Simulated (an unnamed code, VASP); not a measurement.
# RbCl in VASP and in the unnamed code

```
CELL_PARAMETERS angstrom
0.00000 3.27400 3.27400
3.27400 0.00000 3.27400
3.27400 3.27400 0.00000
ATOMIC_POSITIONS crystal
Rb 0.00000 0.00000 0.00000
Cl 0.50000 0.50000 0.50000
```

Alike in both runs: task single point; functional PBE; k mesh 7 × 7 × 7; occupations gaussian, width 0.1 eV; no spin polarisation.

|  | VASP | unnamed code |
| --- | --- | --- |
| version | VASP 6.6.1 | unnamed code |
| potentials or method | VASP PAW PBE potentials, release 64 (Rb_sv, Cl), cutoff 500 eV | all-electron LAPW, scalar-relativistic |

|  | VASP | unnamed code | unnamed code less VASP |
| --- | --- | --- | --- |
| gap on the k mesh at the Fermi level (eV) | 5.05 | 5.05 | +0.003 |
| least direct gap on the mesh (eV) | 5.05 | 5.05 | +0.003 |
| pressure (GPa) | 1.2 | 1.2 | 0.00 |

The unnamed code ran all-electron here, and VASP with PAW potentials.

Run times:

|  | VASP | unnamed code |
| --- | --- | --- |
| wall time | not given | 2.8 s |
| run on | 1 core | 1 thread |
| processor | AMD EPYC 7R13 | Arm Neoverse V2 |
| launch command | `mpirun -np 1 vasp_std > vasp.out` | `dft run input.yaml --threads 1 --pin off --max-ram 3072MiB --backend cpu --events-out ev --progress --plain --runs-dir out` |

Each time is that of a single run on a shared host, so it is rough. A run may also have computed things that aren't shown. The unnamed code was a development build. These times show the scale of the cost.
